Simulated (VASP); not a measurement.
A run of VASP 6.6.1 is set up as follows.

The input INCAR:

```
SYSTEM = Al3BN2
  ALGO = Normal
  EDIFF = 1E-6
  ENCUT = 520
  GGA = PE
  ISIF = 2
  ISMEAR = 0
  LASPH = .TRUE.
  LCHARG = .TRUE.
  LELF = .TRUE.
  LREAL = .FALSE.
  LVHAR = .TRUE.
  LWAVE = .FALSE.
  NBANDS = 20
  NELM = 100
  PREC = Accurate
  SIGMA = 0.1
```

KPOINTS

```
k-points
0
G
  12 12 14
  0 0 0
```

POSCAR

```
Al3BN2
1.0
    5.1360416328      0.0000000000      0.0000000000
   -2.5680208164      4.4479425289      0.0000000000
    0.0000000000      0.0000000000      2.7112564980
Al B N
3 1 2
Direct
    0.5000000000      0.0000000000      0.5000000000
    0.0000000000      0.5000000000      0.5000000000
    0.5000000000      0.5000000000      0.5000000000
    0.0000000000      0.0000000000      0.5000000000
    0.3333333333      0.6666666667      0.0000000000
    0.6666666667      0.3333333333      0.0000000000
```

Potentials or basis: VASP PAW PBE potentials, release 64 (Al, B, N).

Command:

```sh
$ cat potpaw_PBE.64/Al/POTCAR potpaw_PBE.64/B/POTCAR potpaw_PBE.64/N/POTCAR > POTCAR
$ mpirun -np 1 vasp_std > vasp.out
```

Task: Estimate the pressure.

Result: -0.2 GPa.

Task: Predict the band gap on the k mesh.

Result: Zero (bands 11 and 12 overlap by 1.11 eV).

The PBE single point behind this (6 atoms in its input) needed 85 s of wall time on one MPI rank of Intel Xeon Platinum 8488C (Sapphire Rapids). The host was shared, so the time is rough.
